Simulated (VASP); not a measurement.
Write the native input for VASP 6.6.1 that does the following.

```yaml
Task: single point
Functional: PBE
Potentials_or_basis: VASP PAW PBE potentials, release 64 (Hf_pv, N)
Cutoff: 520 eV
k_mesh: 12 × 12 × 1
Occupations: methfessel-paxton, width 0.1 eV
Spin: no spin polarisation
Dipole_correction: yes
Further_INCAR_settings: ALGO = Normal; EDIFF = 1e-06; NBANDS = 57; NELMDL = -8
```

The structure of HfN lies in POSCAR:

```
HfN
1.0
    3.2158941577      0.0000000000      0.0000000000
    0.0000000000      3.2158941577      0.0000000000
    0.0000000000      0.0000000000     25.3699028871
Hf N
6 6
Direct
    0.0000000000      0.0000000000      0.2759174929
    0.5000000000      0.5000000000      0.3655504957
    0.0000000000      0.0000000000      0.4551834986
    0.5000000000      0.5000000000      0.5448165014
    0.0000000000      0.0000000000      0.6344495043
    0.5000000000      0.5000000000      0.7240825071
    0.5000000000      0.5000000000      0.2759174929
    0.0000000000      0.0000000000      0.3655504957
    0.5000000000      0.5000000000      0.4551834986
    0.0000000000      0.0000000000      0.5448165014
    0.5000000000      0.5000000000      0.6344495043
    0.0000000000      0.0000000000      0.7240825071
```

These files were run (other wordings do the same):

INCAR

```
PREC = Accurate
ENCUT = 520
EDIFF = 1E-6
ISMEAR = 1
SIGMA = 0.1
LREAL = F
LASPH = T
NELM = 120
ALGO = Normal
ISIF = 2
LWAVE = F
LCHARG = T
LDIPOL = T
IDIPOL = 3
DIPOL = 0.5 0.5 0.500
GGA = PE
LELF = T
LVHAR = T
LVACPOTAV = T
NBANDS = 57
GGA_COMPAT = F
NELMDL = -8
```

KPOINTS

```
Automatic mesh
0
Gamma
  12 12 1
```

Potentials or basis: VASP PAW PBE potentials, release 64 (Hf_pv, N).

Launch:

```sh
$ cat potpaw_PBE.64/Hf_pv/POTCAR potpaw_PBE.64/N/POTCAR > POTCAR
$ mpirun -np 1 vasp_std > vasp.out
```

It gave:

```
Largest force          : 1.568 eV/Å
Band gap on the k mesh : zero (bands 45 and 46 overlap by 3.83 eV)
```

Caveat: spin-orbit coupling is left out, which moves the levels of the heavy elements.

Wall time 39 min on 1 thread of Oxide Virtual Turin-like Processor, on a shared host, peak memory 0.49 GiB.
